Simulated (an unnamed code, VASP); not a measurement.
**Mo: VASP beside the unnamed code**

```
Mo
1.0
    -1.58023    1.58023   -1.58023
    -1.58023   -1.58023    1.58023
     0.00000    7.19765    5.09067
Mo
4
Direct
  0.69994 0.30006 0.90018
  0.45713 0.54287 0.12860
  0.87140 0.12860 0.38579
  0.28567 0.71433 0.64298
```

Alike in both runs: task single point; functional PBE; k mesh 17 × 17 × 5; occupations gaussian, width 0.15 eV; no spin polarisation.

|  | VASP | unnamed code |
| --- | --- | --- |
| version | VASP 6.6.1 | unnamed code |
| potentials or method | VASP PAW PBE potentials, release 64 (Mo_sv) | scalar-relativistic, plane waves, PAW |
| plane-wave cutoff (eV) | 520 | 420 |
| valence electrons in the cell | 56 | 56 |

The unnamed code gave:

```
gap on the k mesh at the Fermi level (eV)                     : none
pressure (GPa)                                                : 19.1
traceless stress, the component that is largest in VASP (GPa) : 17.26
rms of the force components (eV/Å)                            : 2.370
```

Question: Which values does VASP return?

Answer: gap on the k mesh at the Fermi level (eV): none; pressure (GPa): 20.2; traceless stress, the component that is largest in VASP (GPa): 18.29; rms of the force components (eV/Å): 2.523.

Atom by atom the forces differ by 0.154 eV/Å (rms over components). A gap of «none» marks a metal or a gap that the smearing closes. The functional is the same, so the differences come from potentials, cutoffs and numerics.

Run times:

|  | VASP | unnamed code |
| --- | --- | --- |
| wall time | not given | 39 s |
| run on | 1 core | 2 threads |
| processor | Intel Xeon 6975P-C (Granite Rapids) | Arm Neoverse N1 |
| launch command | `mpirun -np 1 vasp_std > vasp.out` | `dft run input.yaml --threads 2 --pin off --max-ram 4096MiB --backend cpu --events-out ev --progress --plain --runs-dir out` |

Each time is that of a single run on a host shared with other jobs, which can slow it. A time includes anything else that the run computed. The unnamed code was a development build.
